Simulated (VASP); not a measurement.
# MoN2 in VASP: a series of runs, part 3 of 3

VASP 6.6.1.

### Step 5. Relaxation of cell and atoms, LDA

The input, INCAR:

```
PREC = Accurate ; ENCUT = 600
EDIFF = 1E-7 ; ISMEAR = -1
SIGMA = 0.05 ; LREAL = F
LASPH = T ; NELM = 100
ALGO = Normal ; ISIF = 3
LWAVE = F ; LCHARG = F
IBRION = 2 ; NSW = 60
EDIFFG = -0.01
```

The input, KPOINTS:

```
Automatic mesh
0
Gamma
  6 6 10
```

The input, POSCAR:

```
MoN2
1.0
    4.3480530000      0.0000000000      0.0000000000
    0.0000000000      4.3480530000      0.0000000000
    0.0000000000      0.0000000000      2.7674600000
Mo N
2 4
Direct
    0.0000000000      0.0000000000      0.0000000000
    0.5000000000      0.5000000000      0.0000000000
    0.6116470000      0.8883530000      0.5000000000
    0.3883530000      0.1116470000      0.5000000000
    0.1116470000      0.6116470000      0.5000000000
    0.8883530000      0.3883530000      0.5000000000
```

Potentials or basis: VASP PAW LDA potentials, release 64 (Mo_sv, N).

On the command line:

```console
> cat potpaw_LDA.64/Mo_sv/POTCAR potpaw_LDA.64/N/POTCAR > POTCAR
> mpirun -np 1 vasp_std > vasp.out
```

OUTCAR:

```text
PREC = Accurate
   ENCUT = 600
   EDIFF = 1E-7
   ISMEAR = -1
   LREAL = F
   LASPH = T
   NELM = 100
   ISIF = 3
   IBRION = 2
   NSW = 60
   EDIFFG = -0.01

 ion  position               nearest neighbor table
   1  0.000  0.000  0.000-   3 2.24   4 2.24   5 2.24   6 2.24   3 2.24   4 2.24   5 2.24   6 2.24
                             2 3.07   2 3.07   2 3.07   2 3.07
   2  0.500  0.500  0.000-   3 2.24   4 2.24   5 2.24   6 2.24   3 2.24   4 2.24   5 2.24   6 2.24
                             1 3.07   1 3.07   1 3.07   1 3.07
   3  0.612  0.888  0.500-   4 1.37   2 2.24   1 2.24   1 2.24   2 2.24
   4  0.388  0.112  0.500-   3 1.37   2 2.24   1 2.24   1 2.24   2 2.24
   5  0.112  0.612  0.500-   6 1.37   2 2.24   1 2.24   1 2.24   2 2.24
   6  0.888  0.388  0.500-   5 1.37   2 2.24   1 2.24   1 2.24   2 2.24

  LATTYP: Found a simple tetragonal cell.
 ALAT       =     4.3480530000
 C/A-ratio  =     0.6364825820

  Lattice vectors:

 A1 = (   4.3480530000,   0.0000000000,   0.0000000000)
 A2 = (   0.0000000000,   4.3480530000,   0.0000000000)
 A3 = (   0.0000000000,   0.0000000000,   2.7674600000)

Analysis of symmetry for initial positions (statically):
=====================================================================
 Subroutine PRICEL returns:
 Original cell was already a primitive cell.

 Routine SETGRP: Setting up the symmetry group for a
 simple tetragonal supercell.

 Subroutine GETGRP returns: Found 16 space group operations
 (whereof  8 operations were pure point group operations)
 out of a pool of 16 trial point group operations.

The static configuration has the point symmetry C_4h.
 The point group associated with its full space group is D_4h.

Analysis of symmetry for dynamics (positions and initial velocities):
=====================================================================
 Subroutine PRICEL returns:
 Original cell was already a primitive cell.

 Routine SETGRP: Setting up the symmetry group for a
 simple tetragonal supercell.

 Subroutine GETGRP returns: Found 16 space group operations
 (whereof  8 operations were pure point group operations)
 out of a pool of 16 trial point group operations.

The dynamic configuration has the point symmetry C_4h.
 The point group associated with its full space group is D_4h.

 Subroutine INISYM returns: Found 16 space group operations
 (whereof  8 operations are pure point group operations),
 and found     1 'primitive' translations

----------------------------------------------------------------------------------------

                                     Primitive cell

  volume of cell :      52.3204

  direct lattice vectors                    reciprocal lattice vectors
     4.348053000  0.000000000  0.000000000     0.229987997  0.000000000  0.000000000
     0.000000000  4.348053000  0.000000000     0.000000000  0.229987997  0.000000000
     0.000000000  0.000000000  2.767460000     0.000000000  0.000000000  0.361342169

  length of vectors
     4.348053000  4.348053000  2.767460000     0.229987997  0.229987997  0.361342169

  position of ions in fractional coordinates (direct lattice)
     0.000000000  0.000000000  0.000000000
     0.500000000  0.500000000  0.000000000
     0.611647000  0.888353000  0.500000000
     0.388353000  0.111647000  0.500000000
[... 64 lines left out ...]
 [... further k-points ...]
   k-points           NKPTS =     60   k-points in BZ     NKDIM =     60   number of bands    NBANDS=     28
   number of dos      NEDOS =    301   number of ions     NIONS =      6
   total plane-waves  NPLWV =  31104
   dimension x,y,z NGX =    36 NGY =   36 NGZ =   24
   dimension x,y,z NGXF=    72 NGYF=   72 NGZF=   48
   ions per type =               2   4
   NGX,Y,Z   is equivalent  to a cutoff of  13.76, 13.76, 14.42 a.u.
   NGXF,Y,Z  is equivalent  to a cutoff of  27.53, 27.53, 28.83 a.u.
 SYSTEM =  unknown system
   PREC   = accura    normal or accurate (medium, high low for compatibility)
   ISTART =      0    job   : 0-new  1-cont  2-samecut
   ICHARG =      2    charge: 1-file 2-atom 10-const
   ISPIN  =      1    spin polarized calculation?
   LNONCOLLINEAR =      F non collinear calculations
   LSORBIT =      F    spin-orbit coupling
   LASPH  =      T    aspherical Exc in radial PAW
   ENCUT  =  600.0 eV  44.10 Ry    6.64 a.u.   8.68  8.68  5.53*2*pi/ulx,y,z
   NELM   =    100;   NELMIN=  2; NELMDL= -5     # of ELM steps
   EDIFF  = 0.1E-06   stopping-criterion for ELM
   LREAL  =      F    real-space projection
   EDIFFG = -.1E-01   stopping-criterion for IOM
   NSW    =     60    number of steps for IOM
   IBRION =      2    ionic relax: 0-MD 1-quasi-New 2-CG
   NFREE  =      1    steps in history (QN), initial steepest desc. (CG)
   ISIF   =      3    stress and relaxation
   ISYM   =      2    0-nonsym 1-usesym 2-fastsym
   POTIM  = 0.5000    time-step for ionic-motion
   TEBEG  =    0.0;   TEEND  =   0.0 temperature during run
   PSTRESS=    0.0 pullay stress
   NELECT =      48.0000    total number of electrons
   NUPDOWN=      -1.0000    fix difference up-down
   EMIN   =  10.00;   EMAX   =-10.00  energy-range for DOS
   EFERMI =   0.00;   METHOD = LEGACY
   ISMEAR =    -1;   SIGMA  =   0.05  broadening in eV -4-tet -1-fermi 0-gaus
   EFERMI_NEDOS =   21; number of points for ismear=-14 and -15
   IALGO  =     38    algorithm
   IMIX   =      4    mixing-type and parameters
     AMIX     =   0.40;   BMIX     =  1.00
     AMIX_MAG =   1.60;   BMIX_MAG =  1.00
  volume/ion in A,a.u.               =       8.72        58.85
  Fermi-wavevector in a.u.,A,eV,Ry     =   1.590736  3.006056 34.428761  2.530443
  Thomas-Fermi vector in A             =   2.689385
   LORBIT       =      0    0 simple, 1 ext, 2 COOP (PROOUT), +10 PAW based schemes
   GGA     = CA    functional components
   LHFCALC =     F    Hartree Fock is set to
   AEXX    =    0.0000 exact exchange contribution
   IVDW    =     0    specifies the selected vdW correction
   LEPSILON=     F    determine dielectric tensor
   LRPA    =     F    only Hartree local field effects (RPA)
 conjugate gradient relaxation of ions
 non-spin polarized calculation
  energy-cutoff  :      600.00
  volume of cell :       52.32
 maximum number of plane-waves:      1779
 NGX is ok and might be reduce to    36
   NGX = 17   NGY = 17   NGZ = 11

--------------------------------------- Ionic step        1  -------------------------------------------

 number of electron      47.9999997 magnetization

 Free energy of the ion-electron system (eV)
  ---------------------------------------------------
  ext. energy  EPLUGINS =         0.00000000
  ---------------------------------------------------
  free energy    TOTEN  =       -61.71473800 eV

  energy without entropy =      -61.69485769  energy(sigma->0) =      -61.70479784

------------------------ aborting loop because EDIFF is reached ----------------------------------------

  FORCE on cell =-STRESS in cart. coord.  units (eV):
  Direction    XX          YY          ZZ          XY          YZ          ZX
  --------------------------------------------------------------------------------------
  -------------------------------------------------------------------------------------
  Total       -6.2719856     -6.2719856     -6.7616259      0.0000000     -0.0000000      0.0000000
  in kB     -192.0634043   -192.0634043   -207.0573769      0.0000000     -0.0000000      0.0000000
  external PRESSURE =    -197.0613952 kB  Pullay stress =       0.0000000 kB
[... 307 lines left out ...]
--------------------------------------- Ionic step        9  -------------------------------------------

 number of electron      48.0000006 magnetization

 Free energy of the ion-electron system (eV)
  ---------------------------------------------------
  ext. energy  EPLUGINS =         0.00000000
  ---------------------------------------------------
  free energy    TOTEN  =       -61.90441023 eV

  energy without entropy =      -61.88585406  energy(sigma->0) =      -61.89513215

 E-fermi :  12.8814     XC(G=0): -14.2843

 val. band max:       12.8779358003   @ k =   0.1667   0.0000   0.3000
 cond. band min:      12.8944409434   @ k =   0.1667   0.1667   0.3000
 fundamental gap:      0.0165051431
 Fermi energy:        12.8813700321

 k-point     1 :       0.0000    0.0000    0.0000
  band No.  band energies     occupation
      1     -48.8364      2.00000
      2     -48.7578      2.00000
      3     -23.2805      2.00000
      4     -23.2805      2.00000
      5     -22.8636      2.00000
      6     -22.8636      2.00000
[... 733 lines left out ...]
     27      15.0166      0.00000
     28      15.0166      0.00000

 [... further k-points ...]

------------------------ aborting loop because EDIFF is reached ----------------------------------------

  FORCE on cell =-STRESS in cart. coord.  units (eV):
  Direction    XX          YY          ZZ          XY          YZ          ZX
  --------------------------------------------------------------------------------------
  -------------------------------------------------------------------------------------
  Total        0.0009621      0.0009621      0.0103702      0.0000000     -0.0000000      0.0000000
  in kB        0.0312047      0.0312047      0.3363406      0.0000000     -0.0000000      0.0000000
  external PRESSURE =       0.1329167 kB  Pullay stress =       0.0000000 kB
[... 21 lines left out ...]
  FREE ENERGIE OF THE ION-ELECTRON SYSTEM (eV)
  ---------------------------------------------------
  free  energy   TOTEN  =       -61.9044102318 eV

  energy  without entropy=      -61.8858540616  energy(sigma->0) =      -61.89513215

 reached required accuracy - stopping structural energy minimisation
```

OSZICAR:

```text
N       E                     dE             d eps       ncg     rms          rms(c)
DAV:   1     0.517664027888E+03    0.51766E+03   -0.30009E+04  3360   0.199E+03
DAV:   2    -0.259014681885E+02   -0.54357E+03   -0.52532E+03  3656   0.532E+02
DAV:   3    -0.691612827654E+02   -0.43260E+02   -0.42277E+02  4316   0.124E+02
DAV:   4    -0.700544915955E+02   -0.89321E+00   -0.86489E+00  3924   0.170E+01
[... 81 lines left out ...]
DAV:   1    -0.619044167462E+02   -0.96199E-05   -0.50237E-04  3376   0.193E-01    0.184E-02
DAV:   2    -0.619044119986E+02    0.47475E-05   -0.20449E-05  3848   0.316E-02    0.105E-02
DAV:   3    -0.619044103622E+02    0.16365E-05   -0.36369E-06  4020   0.145E-02    0.296E-03
DAV:   4    -0.619044102435E+02    0.11865E-06   -0.64374E-07  3368   0.526E-03    0.117E-03
DAV:   5    -0.619044102318E+02    0.11709E-07   -0.49316E-08  1752   0.182E-03
   9 F= -.61904410E+02 E0= -.61895132E+02  d E =-.180794E-04
```

CONTCAR:

```text
MoN2
   1.00000000000000
     4.2690983350004785    0.0000000000000000    0.0000000000000000
     0.0000000000000000    4.2690983350004785    0.0000000000000000
     0.0000000000000000    0.0000000000000000    2.7104701613177764
  Mo              N
     2     4
Direct
     0.0000000000000000    0.0000000000000000    1.0000000000000000
     0.5000000000000000    0.5000000000000000    1.0000000000000000
     0.6128792730915383    0.8871207269084617    0.5000000000000000
     0.3871207269084616    0.1128792730915384    0.5000000000000000
     0.1128792730915384    0.6128792730915383    0.5000000000000000
     0.8871207269084617    0.3871207269084616    0.5000000000000000

  0.00000000E+00  0.00000000E+00  0.00000000E+00
  0.00000000E+00  0.00000000E+00  0.00000000E+00
  0.00000000E+00  0.00000000E+00  0.00000000E+00
  0.00000000E+00  0.00000000E+00  0.00000000E+00
  0.00000000E+00  0.00000000E+00  0.00000000E+00
  0.00000000E+00  0.00000000E+00  0.00000000E+00
```

It took 5 min on 1 thread of Intel Xeon Platinum 8488C (Sapphire Rapids), shared host; peak memory 0.22 GiB.

What came out:

| Quantity | Value |
| --- | --- |
| Free energy | -61.9044 eV |
| Relaxed volume | 8.23 Å³/atom |
| Relaxed cell | a = 4.269 Å, b = 4.269 Å, c = 2.710 Å, α = 90.00°, β = 90.00°, γ = 90.00° |
| Space group after relaxing (to 0.1 Å) | P4/mbm (No. 127) |
| Energy gained by relaxing | 31.6 meV/atom |
| Ionic steps | 9 |
| Pressure after relaxing | 0.0 GPa |
| Largest force after relaxing | 0.006 eV/Å |
| Band gap on the k mesh | zero (bands 24 and 25 overlap by 2.20 eV) |

Forces on the atoms (eV/Å):
```
Mo   0.000  0.000  0.000
Mo   0.000  0.000  0.000
N    0.004 -0.004  0.000
N   -0.004  0.004  0.000
N    0.004  0.004  0.000
N   -0.004 -0.004  0.000
```

Step by step:
| step | energy change (eV) | largest force (eV/Å) | pressure (GPa) | volume (Å³) |
| --- | --- | --- | --- | --- |
| 1 | 0.0000 | 0.0294 | -19.71 | 52.32 |
| 2 | 0.5582 | 1.6424 | 52.95 | 44.61 |
| 3 | -0.1816 | 0.4689 | -0.79 | 49.61 |
| 4 | -0.1818 | 0.4852 | -0.13 | 49.53 |
| 5 | -0.1714 | 0.6744 | 0.55 | 49.20 |
| 6 | -0.1897 | 0.0036 | 0.00 | 49.40 |
| 7 | -0.1897 | 0.0057 | 0.01 | 49.40 |
| 8 | -0.1897 | 0.0107 | 0.01 | 49.40 |
| 9 | -0.1897 | 0.0059 | 0.01 | 49.40 |

Final structure:
```xyz
6
Lattice="4.2691 0.0000 0.0000 0.0000 4.2691 0.0000 0.0000 0.0000 2.7105" Properties=species:S:1:pos:R:3 pbc="T T T"
Mo    0.0000    0.0000    2.7105
Mo    2.1345    2.1345    2.7105
N     2.6164    3.7872    1.3552
N     1.6527    0.4819    1.3552
N     0.4819    2.6164    1.3552
N     3.7872    1.6527    1.3552
```

### Step 6. The runs side by side

```csv
task,level,potentials or basis,cell,cutoff (eV),gap on the mesh (eV),pressure (GPa),largest force (eV/Å)
single point,PBE,"VASP PAW PBE potentials, release 64 (Mo_sv, N)","as given, atomic positions A",520,none,-3.3,0.15
single point,PBE,"VASP PAW PBE potentials, release 64 (Mo_sv, N)","as given, atomic positions B",520,none,-4.1,1.36
single point,r2SCAN,"VASP PAW PBE potentials, release 64 (Mo_sv, N)","as given, atomic positions A",520,none,-6.6,0.13
relaxation of cell and atoms,LDA,"VASP PAW LDA potentials, release 64 (Mo_sv, N)","relaxed, atomic positions A",600,none,0.0,0.01
```

Alike in all rows: no spin polarisation; k mesh 6 × 6 × 10; smearing fermi-dirac 0.05 eV.

Caveats: the cell stands under tension (at least some runs); forces of over 1 eV/Å act on the atoms, so gaps and moduli don't describe the material at rest (at least some runs); the PAW data sets were made with another functional, which shifts forces and pressure a little (at least some runs).

Absolute energies hang on the potentials; compare differences alone.

The gap in the log of VASP goes by the Fermi energy; the results here count the filled bands.